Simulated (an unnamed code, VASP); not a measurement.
Be3Cd in VASP and in the unnamed code

The input INCAR:

```
SYSTEM = Be3Cd
ALGO = Fast
EDIFF = 1E-6
EDIFFG = -0.01
ENCUT = 600
GGA = PE
IBRION = 2
ISIF = 3
ISMEAR = 0
LASPH = .TRUE.
LCHARG = .FALSE.
LREAL = .FALSE.
LWAVE = .FALSE.
NELM = 100
NSW = 100
PREC = Accurate
SIGMA = 0.1
```

KPOINTS

```
k-points
0
G
  14 14 14
  0 0 0
```

File POSCAR:

```
Be3Cd
1.0
    3.5713613963      0.0000000000      0.0000000000
    0.0000000000      3.5713613963      0.0000000000
    0.0000000000      0.0000000000      3.5713613963
Be Cd
3 1
Direct
    0.0000000000      0.5000000000      0.5000000000
    0.5000000000      0.0000000000      0.5000000000
    0.5000000000      0.5000000000      0.0000000000
    0.0000000000      0.0000000000      0.0000000000
```

Input for the unnamed code:

```yaml
crystal:
  lattice:
    - [3.5713613963, 0.0, 0.0]
    - [0.0, 3.5713613963, 0.0]
    - [0.0, 0.0, 3.5713613963]
  atoms:
    - { symbol: Be, position: [0.0, 0.5, 0.5] }
    - { symbol: Be, position: [0.5, 0.0, 0.5] }
    - { symbol: Be, position: [0.5, 0.5, 0.0] }
    - { symbol: Cd, position: [0.0, 0.0, 0.0] }
basis:
  ecutwfc: 420
kpoints:
  mp_grid: { grid: [14, 14, 14] }
hamiltonian:
  xc: pbe
scf:
  occupations: { method: gaussian, width: 0.1 }
output:
  forces: true
  stress: true
  eigenvalues: true
relax:
  adjacent_minimum: "off"
  f_tol: 0.01
  max_steps: 80
  cell: { stress_tol: 0.05 }
```

Alike in both runs: task relaxation of cell and atoms; functional PBE; k mesh 14 × 14 × 14; occupations gaussian, width 0.1 eV; no spin polarisation.

|  | VASP | unnamed code |
| --- | --- | --- |
| version | VASP 6.6.1 | unnamed code |
| potentials or method | VASP PAW PBE potentials, release 64 (Be, Cd) | scalar-relativistic, plane waves, PAW |
| plane-wave cutoff (eV) | 600 | 420 |
| valence electrons in the cell | 18 | 26 |

```csv
,VASP,unnamed code,unnamed code less VASP
"gap on the k mesh at the Fermi level, each at its own relaxed structure (eV)",none,none,-
relaxed volume (Å³/atom),11.59,11.55,-0.040
relaxed length of the cell vector where the two differ most in proportion (Å),3.592,3.588,-0.0041
```

A gap of «none» marks a metal or a gap that the smearing closes. VASP's potentials hold 18 valence electrons a cell and the unnamed code's 26, so a difference there can come from the potentials and not from the codes.

Noted on VASP's run: too few bands were computed for a metal, which touches its energy and stress.

How long it took:

- unnamed code: 22 s of wall time on 1 thread of an Arm Neoverse V1, started by `dft run input.yaml --threads 1 --pin off --max-ram 2560MiB --backend cpu --events-out ev --progress --plain --runs-dir out`.

Each run was timed once on a shared host, so it is rough. The unnamed code's time covers its whole relaxation, of 4 steps. The unnamed code was a development build.
